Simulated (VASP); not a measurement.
Write the native input for VASP 6.6.1 that does the following.

| Quantity | Value |
| --- | --- |
| Task | single point |
| Functional | PBE |
| Potentials or basis | VASP PAW PBE potentials, release 64 (Be, Cd, S) |
| Cutoff | 600 eV |
| k mesh | 3 × 3 × 3 |
| Occupations | gaussian, width 0.15 eV |
| Spin | no spin polarisation |
| Dipole correction | no |
| Further INCAR settings | ALGO = Normal; EDIFF = 1e-06; NBANDS = 41 |

The structure of BeCd3S4 lies in POSCAR:

```
BeCd3S4
1.0
   -2.8197283778      2.8197283778      5.6257439844
    2.8197283778     -2.8197283778      5.6257439844
    2.8197283778      2.8197283778     -5.6257439844
Be Cd S
1 3 4
Direct
    0.0000000000      0.0000000000      0.0000000000
    0.5000000000      0.5000000000      0.0000000000
    0.2500000000      0.7500000000      0.5000000000
    0.7500000000      0.2500000000      0.5000000000
    0.3287863907      0.8925484666      0.0000000000
    0.1074515334      0.1074515334      0.4362379240
    0.6712136093      0.6712136093      0.5637620760
    0.8925484666      0.3287863907      0.0000000000
```

One way to write it, as run:

INCAR

```
PREC = Accurate
ENCUT = 600
EDIFF = 1E-6
ISMEAR = 0
SIGMA = 0.15
LREAL = False
LASPH = True
NELM = 120
ALGO = Normal
ISIF = 2
LWAVE = False
LCHARG = False
GGA = PE
NBANDS = 41
GGA_COMPAT = False
```

KPOINTS

```
regular mesh
0
Gamma
  3 3 3
```

Potentials or basis: VASP PAW PBE potentials, release 64 (Be, Cd, S).

Launch:

```console
$ cat potpaw_PBE.64/Be/POTCAR potpaw_PBE.64/Cd/POTCAR potpaw_PBE.64/S/POTCAR > POTCAR
$ mpirun -np 1 vasp_std > vasp.out
```

Results of the run:

The pressure is 0.6 GPa and the largest force is 0.067 eV/Å. The band gap on the k mesh is 1.64 eV.

Wall time 89 s on 1 thread of Intel Xeon 8481C, on a shared host, peak memory 0.44 GiB.
